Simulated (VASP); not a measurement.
# LiCa4F8 (a cell with a defect) in VASP: notebook

The runs below take LiCa4F8 (a cell with a defect) through single point, with PBE.

Everything below comes from runs of VASP 6.6.1. Logs are shortened: lines on timing, memory, paths and dates and some standing lists are left out, and cuts for length are marked.

**1. The cell of the first run**

The cell holds a defect, 13 atoms: a = 5.299 Å, b = 5.299 Å, c = 5.299 Å, α = 90.00°, β = 90.00°, γ = 90.00°.

**2. Single point, PBE**

INCAR

```
PREC     = Accurate       # precision mode
ENCUT    = 650            # plane-wave cutoff, eV
EDIFF    = 1E-6           # SCF threshold, eV
ISMEAR   = -1             # smearing method
SIGMA    = 0.05           # smearing width, eV
LREAL    = False          # projectors in reciprocal space
LASPH    = True           # aspherical terms in the spheres
NELM     = 120            # most SCF steps
ALGO     = Normal         # electronic algorithm
ISIF     = 2              # what is computed and relaxed
LWAVE    = False          # write WAVECAR
LCHARG   = False          # write CHGCAR
GGA      = PE             # functional
NBANDS   = 62             # bands
NELECT   = 98.0         
GGA_COMPAT= False
```

KPOINTS

```
regular mesh
0
Gamma
  2 2 2
```

POSCAR

```
LiCa4F8
1.0
    5.2991000000      0.0000000000      0.0000000000
    0.0000000000      5.2991000000      0.0000000000
    0.0000000000      0.0000000000      5.2991000000
Ca F Li
4 8 1
Direct
   -0.0159838463     -0.0781076032     -0.0049442358
    0.4537751694      0.4693627220     -0.0105678323
    0.5171255496      0.0254571531      0.5017267083
   -0.0051329471      0.4743824423      0.5043875375
    0.2368515408      0.2699515012      0.2971259270
    0.7438621653      0.7338415957      0.7382196977
    0.7492593082      0.6901360608      0.2694797230
    0.1861259459      0.1910701817      0.7788114963
    0.6910796173      0.3188277255      0.6954577192
    0.3227529203      0.7220848823      0.2965597932
    0.2227925497      0.7111018852      0.7436545829
    0.7576003472      0.2167160461      0.2020720500
    0.4878186862      0.5645298258      0.5028023627
```

Potentials or basis: VASP PAW PBE potentials, release 64 (Ca_sv, F, Li_sv).

On the command line:

```console
$ cat potpaw_PBE.64/Ca_sv/POTCAR potpaw_PBE.64/F/POTCAR potpaw_PBE.64/Li_sv/POTCAR > POTCAR
$ mpirun -np 1 vasp_std > vasp.out
```

OUTCAR:

```text
PREC = Accurate
   ENCUT = 650
   EDIFF = 1E-6
   ISMEAR = -1
   LREAL = False
   LASPH = True
   NELM = 120
   ISIF = 2
   GGA = PE
   NELECT = 98.0

 ion  position               nearest neighbor table
   1  0.984  0.922  0.995-   6 2.11   8 2.12  11 2.15  12 2.25   7 2.27
   2  0.454  0.469  0.989-   9 2.16  11 2.20  10 2.22   5 2.26   8 2.33  12 2.38   7 2.45   6 2.47
                            13 2.63  13 2.77
   3  0.517  0.025  0.502-   9 2.08  10 2.20   5 2.25  12 2.27   6 2.32  13 2.45   8 2.45   7 2.49
                            13 2.86
   4  0.995  0.474  0.504-   5 2.01   9 2.07   7 2.13  11 2.15   6 2.28   8 2.32  10 2.44  12 2.45
                            13 2.66  13 2.73
   5  0.237  0.270  0.297-   4 2.01   3 2.25   2 2.26
   6  0.744  0.734  0.738-  13 2.05   1 2.11   4 2.28   3 2.32   2 2.47
   7  0.749  0.690  0.269-  13 1.97   4 2.13   1 2.27   2 2.45   3 2.49
   8  0.186  0.191  0.779-   1 2.12   4 2.32   2 2.33   3 2.45
   9  0.691  0.319  0.695-  13 1.97   4 2.07   3 2.08   2 2.16
  10  0.323  0.722  0.297-  13 1.63   3 2.20   2 2.22   4 2.44
  11  0.223  0.711  0.744-  13 2.05   1 2.15   4 2.15   2 2.20
  12  0.758  0.217  0.202-   1 2.25   3 2.27   2 2.38   4 2.45
  13  0.488  0.565  0.503-  10 1.63   7 1.97   9 1.97   6 2.05  11 2.05   3 2.45   2 2.63   4 2.66
                             4 2.73   2 2.77   3 2.86

  LATTYP: Found a simple cubic cell.
 ALAT       =     5.2991000000

  Lattice vectors:

 A1 = (   5.2991000000,   0.0000000000,   0.0000000000)
 A2 = (   0.0000000000,   5.2991000000,   0.0000000000)
 A3 = (   0.0000000000,   0.0000000000,   5.2991000000)

Analysis of symmetry for initial positions (statically):
=====================================================================
 Subroutine PRICEL returns:
 Original cell was already a primitive cell.

 Routine SETGRP: Setting up the symmetry group for a
 simple cubic supercell.

 Subroutine GETGRP returns: Found  1 space group operations
 (whereof  1 operations were pure point group operations)
 out of a pool of 48 trial point group operations.

The static configuration has the point symmetry C_1 .

Analysis of symmetry for dynamics (positions and initial velocities):
=====================================================================
 Subroutine PRICEL returns:
 Original cell was already a primitive cell.

 Routine SETGRP: Setting up the symmetry group for a
 simple cubic supercell.

 Subroutine GETGRP returns: Found  1 space group operations
 (whereof  1 operations were pure point group operations)
 out of a pool of 48 trial point group operations.

The dynamic configuration has the point symmetry C_1 .

 Subroutine INISYM returns: Found  1 space group operations
 (whereof  1 operations are pure point group operations),
 and found     1 'primitive' translations

----------------------------------------------------------------------------------------

                                     Primitive cell

  volume of cell :     148.8012

  direct lattice vectors                    reciprocal lattice vectors
     5.299100000  0.000000000  0.000000000     0.188711291  0.000000000  0.000000000
     0.000000000  5.299100000  0.000000000     0.000000000  0.188711291  0.000000000
     0.000000000  0.000000000  5.299100000     0.000000000  0.000000000  0.188711291

  length of vectors
     5.299100000  5.299100000  5.299100000     0.188711291  0.188711291  0.188711291

  position of ions in fractional coordinates (direct lattice)
     0.984016154  0.921892397  0.995055764
     0.453775169  0.469362722  0.989432168
     0.517125550  0.025457153  0.501726708
     0.994867053  0.474382442  0.504387538
     0.236851541  0.269951501  0.297125927
     0.743862165  0.733841596  0.738219698
     0.749259308  0.690136061  0.269479723
     0.186125946  0.191070182  0.778811496
     0.691079617  0.318827726  0.695457719
     0.322752920  0.722084882  0.296559793
     0.222792550  0.711101885  0.743654583
     0.757600347  0.216716046  0.202072050
     0.487818686  0.564529826  0.502802363

  ion indices of the primitive-cell ions
   primitive index   ion index
                 1           1
                 2           2
                 3           3
                 4           4
                 5           5
                 6           6
                 7           7
                 8           8
                 9           9
                10          10
                11          11
                12          12
                13          13

----------------------------------------------------------------------------------------

 KPOINTS: regular mesh

Automatic generation of k-mesh.
 Grid dimensions read from file:
 generate k-points for:    2    2    2

 Generating k-lattice:

  Cartesian coordinates                     Fractional coordinates (reciprocal lattice)
     0.094355645  0.000000000  0.000000000     0.500000000  0.000000000  0.000000000
     0.000000000  0.094355645  0.000000000     0.000000000  0.500000000  0.000000000
     0.000000000  0.000000000  0.094355645     0.000000000  0.000000000  0.500000000

  Length of vectors
     0.094355645  0.094355645  0.094355645

  Shift w.r.t. Gamma in fractional coordinates (k-lattice)
     0.000000000  0.000000000  0.000000000

 Subroutine IBZKPT returns following result:
 ===========================================

 Found      8 irreducible k-points:

 Following reciprocal coordinates:
            Coordinates               Weight
  0.000000  0.000000  0.000000      1.000000
  0.500000  0.000000  0.000000      1.000000
  0.000000  0.500000  0.000000      1.000000
  0.000000  0.000000  0.500000      1.000000
  0.500000  0.500000  0.000000      1.000000
  0.000000  0.500000  0.500000      1.000000
  0.500000  0.000000  0.500000      1.000000
  0.500000  0.500000  0.500000      1.000000
   k-points           NKPTS =      8   k-points in BZ     NKDIM =      8   number of bands    NBANDS=     62
   number of dos      NEDOS =    301   number of ions     NIONS =     13
   total plane-waves  NPLWV = 110592
   dimension x,y,z NGX =    48 NGY =   48 NGZ =   48
   dimension x,y,z NGXF=    96 NGYF=   96 NGZF=   96
   ions per type =               4   8   1
   NGX,Y,Z   is equivalent  to a cutoff of  15.06, 15.06, 15.06 a.u.
   NGXF,Y,Z  is equivalent  to a cutoff of  30.12, 30.12, 30.12 a.u.
 SYSTEM =  unknown system
   PREC   = accura    normal or accurate (medium, high low for compatibility)
   ISTART =      0    job   : 0-new  1-cont  2-samecut
   ICHARG =      2    charge: 1-file 2-atom 10-const
   ISPIN  =      1    spin polarized calculation?
   LNONCOLLINEAR =      F non collinear calculations
   LSORBIT =      F    spin-orbit coupling
   LASPH  =      T    aspherical Exc in radial PAW
   ENCUT  =  650.0 eV  47.77 Ry    6.91 a.u.  11.02 11.02 11.02*2*pi/ulx,y,z
   NELM   =    120;   NELMIN=  2; NELMDL= -5     # of ELM steps
   EDIFF  = 0.1E-05   stopping-criterion for ELM
   LREAL  =      F    real-space projection
   EDIFFG = 0.1E-04   stopping-criterion for IOM
   NSW    =      0    number of steps for IOM
   IBRION =     -1    ionic relax: 0-MD 1-quasi-New 2-CG
   NFREE  =      0    steps in history (QN), initial steepest desc. (CG)
   ISIF   =      2    stress and relaxation
   ISYM   =      2    0-nonsym 1-usesym 2-fastsym
   POTIM  = 0.5000    time-step for ionic-motion
   TEBEG  =    0.0;   TEEND  =   0.0 temperature during run
   PSTRESS=    0.0 pullay stress
   NELECT =      98.0000    total number of electrons
   NUPDOWN=      -1.0000    fix difference up-down
   EMIN   =  10.00;   EMAX   =-10.00  energy-range for DOS
   EFERMI =   0.00;   METHOD = LEGACY
   ISMEAR =    -1;   SIGMA  =   0.05  broadening in eV -4-tet -1-fermi 0-gaus
   EFERMI_NEDOS =   21; number of points for ismear=-14 and -15
   IALGO  =     38    algorithm
   IMIX   =      4    mixing-type and parameters
     AMIX     =   0.40;   BMIX     =  1.00
     AMIX_MAG =   1.60;   BMIX_MAG =  1.00
  volume/ion in A,a.u.               =      11.45        77.24
  Fermi-wavevector in a.u.,A,eV,Ry     =   1.424344  2.691619 27.602880  2.028754
  Thomas-Fermi vector in A             =   2.544845
   LORBIT       =      0    0 simple, 1 ext, 2 COOP (PROOUT), +10 PAW based schemes
   GGA     = PE    functional components
   LHFCALC =     F    Hartree Fock is set to
   AEXX    =    0.0000 exact exchange contribution
   IVDW    =     0    specifies the selected vdW correction
   LEPSILON=     F    determine dielectric tensor
   LRPA    =     F    only Hartree local field effects (RPA)
 non-spin polarized calculation
  energy-cutoff  :      650.00
  volume of cell :      148.80
 maximum number of plane-waves:      5622
 NGX is ok and might be reduce to    48

 number of electron      97.9999997 magnetization

 Free energy of the ion-electron system (eV)
  ---------------------------------------------------
  ext. energy  EPLUGINS =         0.00000000
  ---------------------------------------------------
  free energy    TOTEN  =       -72.66230141 eV

  energy without entropy =      -72.66230141  energy(sigma->0) =      -72.66230141

 E-fermi :   1.2693     XC(G=0): -10.1663

 val. band max:        0.1061308376   @ k =   0.0000   0.0000   0.0000
 cond. band min:       7.5096796060   @ k =   0.0000   0.0000   0.0000
 fundamental gap:      7.4035487684
 Fermi energy:         1.2692989572

 k-point     1 :       0.0000    0.0000    0.0000
  band No.  band energies     occupation
      1     -42.2054      2.00000
      2     -35.7242      2.00000
      3     -35.6301      2.00000
      4     -35.4571      2.00000
      5     -34.8183      2.00000
      6     -21.4293      2.00000
[... 501 lines left out ...]
     60      10.2678      0.00000
     61      10.4698      0.00000
 [bands above 61 left out]

------------------------ aborting loop because EDIFF is reached ----------------------------------------

  FORCE on cell =-STRESS in cart. coord.  units (eV):
  Direction    XX          YY          ZZ          XY          YZ          ZX
  --------------------------------------------------------------------------------------
  -------------------------------------------------------------------------------------
  Total       13.0937321     16.6882209     13.2583749     -0.5527337      2.3082167     -1.7585397
  in kB      140.9833051    179.6860147    142.7560527     -5.9514145     24.8531140    -18.9346119
  external PRESSURE =     154.4751241 kB  Pullay stress =       0.0000000 kB

 VOLUME and BASIS-vectors are now :
 -----------------------------------------------------------------------------
  energy-cutoff  :      650.00
  volume of cell :      148.80
      direct lattice vectors                 reciprocal lattice vectors
     5.299100000  0.000000000  0.000000000     0.188711291  0.000000000  0.000000000
     0.000000000  5.299100000  0.000000000     0.000000000  0.188711291  0.000000000
     0.000000000  0.000000000  5.299100000     0.000000000  0.000000000  0.188711291

 POSITION                                       TOTAL-FORCE (eV/Angst)
 -----------------------------------------------------------------------------------
      5.21440      4.88520      5.27290        -0.033390      0.934342      1.813850
      2.40460      2.48720      5.24310         0.726238     -0.454122      1.149853
      2.74030      0.13490      2.65870        -0.536320     -0.630202     -0.521742
      5.27190      2.51380      2.67280        -0.420560      0.370797     -0.016311
      1.25510      1.43050      1.57450         1.786951     -1.586409     -1.212581
      3.94180      3.88870      3.91190        -1.362767      1.295746      0.082561
      3.97040      3.65710      1.42800         0.236528      0.585402     -0.644140
      0.98630      1.01250      4.12700         0.924762      0.775128     -0.327696
      3.66210      1.68950      3.68530        -0.873238     -1.221954      0.451113
      1.71030      3.82640      1.57150        -2.512890      1.276367     -1.627109
      1.18060      3.76820      3.94070         1.473801     -0.194337      0.139032
      4.01460      1.14840      1.07080        -0.542439     -0.258045      0.052108
      2.58500      2.99150      2.66440         1.133325     -0.892712      0.661060
 -----------------------------------------------------------------------------------
    total drift:                               -0.000252     -0.000207     -0.000137

  FREE ENERGIE OF THE ION-ELECTRON SYSTEM (eV)
  ---------------------------------------------------
  free  energy   TOTEN  =       -72.6623014088 eV

  energy  without entropy=      -72.6623014087  energy(sigma->0) =      -72.66230141
```

It took 3.1 min on 1 thread of Intel Xeon (Emerald Rapids), shared host; peak memory 0.36 GiB.

What came out:

| Item | Value |
| --- | --- |
| Free energy | -72.6623 eV |
| Largest force | 3.254 eV/Å |

Forces in eV/Å, atoms in the order of the input:
```
Ca  -0.033  0.934  1.814
Ca   0.726 -0.454  1.150
Ca  -0.536 -0.630 -0.522
Ca  -0.421  0.371 -0.016
F    1.787 -1.586 -1.213
F   -1.363  1.296  0.083
F    0.237  0.585 -0.644
F    0.925  0.775 -0.328
F   -0.873 -1.222  0.451
F   -2.513  1.276 -1.627
F    1.474 -0.194  0.139
F   -0.542 -0.258  0.052
Li   1.133 -0.893  0.661
```

Caveat: the k points lie up to 0.59 Å⁻¹ apart; the cell carries a net charge on a neutralising background, which shifts energy and pressure; the cell is charged against a uniform background, so pressure and absolute levels hang on convention.

[end of part 1 of 2]
